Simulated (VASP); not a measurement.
# Ti2H: single point with PBE

Crystal: Ti2H.

```
CELL_PARAMETERS angstrom
2.75315 0.00000 0.00000
0.00000 2.69879 0.00000
0.00000 0.00000 5.41654
ATOMIC_POSITIONS crystal
Ti 0.50000 0.50000 0.25313
Ti 0.50000 0.50000 0.74687
H 0.00000 0.50000 0.50000
```

The cell was built from a structure type or drawn by symmetry, and may not be a known phase.

```json
{"Program": "VASP 6.6.1", "Task": "single point", "Functional": "PBE", "Potentials or basis": "VASP PAW PBE potentials, release 64 (Ti_sv, H)", "Cutoff": "500 eV", "k mesh": "16 × 16 × 10", "Occupations": "gaussian, width 0.1 eV", "Spin": "no spin polarisation"}
```

```json
{"Pressure": "-0.2 GPa", "Largest force": "0.009 eV/Å", "Band gap on the k mesh": "zero (an odd number of electrons rules out a gap without spin polarisation)"}
```

Forces on the atoms (eV/Å):
```
Ti   0.000  0.000 -0.009
Ti   0.000  0.000  0.009
H    0.000  0.000  0.000
```

Levels at points of the mesh, in eV from the Fermi level:
| k point | band 9 | band 10 | band 11 | band 12 | band 13 | band 14 | band 15 | band 16 | band 17 | band 18 |
| --- | --- | --- | --- | --- | --- | --- | --- | --- | --- | --- |
| (0.00, 0.00, 0.00) | -7.78 | -2.58 | -2.00 | -1.21 | -0.95 | -0.55 | 1.50 | 1.91 | 3.43 | 3.52 |
| (0.50, 0.00, 0.00) | -6.18 | -2.10 | -1.25 | -0.61 | -0.17 | 1.73 | 1.94 | 2.29 | 2.35 | 3.76 |
| (0.00, 0.50, 0.00) | -5.43 | -2.50 | -0.53 | -0.47 | -0.31 | 1.74 | 1.76 | 1.91 | 1.93 | 2.16 |
| (0.50, 0.50, 0.00) | -4.75 | -2.48 | -1.09 | -0.97 | -0.40 | 1.80 | 2.12 | 2.28 | 4.46 | 4.52 |
| (0.00, 0.00, 0.50) | -7.33 | -4.22 | -1.40 | -0.88 | -0.66 | -0.34 | 2.17 | 2.55 | 2.59 | 2.78 |
| (0.50, 0.00, 0.50) | -6.09 | -1.53 | -0.92 | -0.81 | 0.39 | 0.79 | 2.10 | 2.18 | 2.77 | 2.86 |
| (0.00, 0.50, 0.50) | -5.12 | -1.85 | -1.44 | -0.93 | 0.18 | 0.89 | 1.93 | 1.98 | 2.52 | 2.85 |
| (0.50, 0.50, 0.50) | -4.58 | -1.93 | -1.70 | -0.02 | 0.18 | 0.18 | 1.40 | 1.85 | 4.50 | 4.53 |

Wall time 2.9 min on 1 thread of Intel(R) Xeon(R) Platinum 8124M CPU @ 3.00GHz (Skylake/Cascade Lake) (shared host), peak memory 0.41 GiB.
